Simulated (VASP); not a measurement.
Runs of VASP 6.6.1 on AlN. The structure is that of space group P-6m2 (No. 187), or close to it. The cells are those of the table. 

| cell | gap on the mesh (eV) |
| --- | --- |
| a = 2.977, b = 2.977, c = 28.000 Å, angles 90.0, 90.0, 120.0°, 2 atoms | 3.26 |
| a = 3.077, b = 3.077, c = 28.000 Å, angles 90.0, 90.0, 120.0°, 2 atoms | 3.04 |
| a = 3.278, b = 3.278, c = 28.000 Å, angles 90.0, 90.0, 120.0°, 2 atoms | 2.38 |
| a = 3.127, b = 3.127, c = 28.000 Å, angles 90.0, 90.0, 120.0°, 2 atoms | (a) |

Alike in all rows: task single point; level PBE+D3(BJ); potentials or basis VASP PAW PBE potentials, release 64 (Al, N); no spin polarisation; k mesh 9 × 9 × 1; cutoff (eV) 520; smearing gaussian 0.02 eV.

Problem. Fill in the values left out.

Solution. (a) 2.91.

A k mesh can miss the band edges.

Time and hardware: 4 timed runs behind this (PBE+D3(BJ) single point; inputs of 2 atoms) needed 65 s to 1.9 min of wall time each, on one MPI rank of Intel Xeon 8259CL or Intel Xeon 8481C. The hosts were shared, so the times are rough.
